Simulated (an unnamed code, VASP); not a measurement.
**Cu in VASP and in the unnamed code**

```
CELL_PARAMETERS angstrom
2.52150 0.00011 0.00000
-1.26065 2.18293 0.00000
0.00000 0.00001 4.11424
ATOMIC_POSITIONS crystal
Cu 0.33322 0.66650 0.25000
Cu 0.66678 0.33350 0.75000
```

Change from the starting cell: atom 2 moved 0.30 Å; relaxed back.

Alike in both runs: functional PBEsol; k mesh 18 × 18 × 8; occupations gaussian, width 0.15 eV; no spin polarisation.

The unnamed code relaxed the structure, and its values are those at the end. VASP's run is a single point on that final structure, the one shown.

```csv
,VASP,unnamed code
version,VASP 6.6.1,unnamed code
potentials or method,"VASP PAW PBE potentials, release 64 (Cu)","scalar-relativistic, plane waves, PAW"
plane-wave cutoff (eV),520,420
valence electrons in the cell,22,38
```

The unnamed code gave:

```
gap on the k mesh at the Fermi level (eV) : none
pressure (GPa)                            : 0.0
```

Problem. Which values does VASP return?

Solution. gap on the k mesh at the Fermi level (eV): none; pressure (GPa): 0.8.

VASP's potentials were made for PBE, not for PBEsol. A gap of «none» marks a metal or a gap that the smearing closes. The functional is the same, so the differences come from potentials, cutoffs and numerics. VASP's potentials hold 22 valence electrons a cell and the unnamed code's 38, so a difference there can come from the potentials and not from the codes.

Cost of the runs:

- unnamed code: 166 s of wall time on 1 thread of an AMD EPYC 7R43 (Zen 3), started by `dft run input.yaml --threads 1 --pin off --max-ram 2560MiB --backend cpu --events-out ev --progress --plain --runs-dir out`.

Each time is that of a single run on a host shared with other jobs, which can slow it. The unnamed code's time covers its whole relaxation, of 6 steps. The unnamed code was a development build.
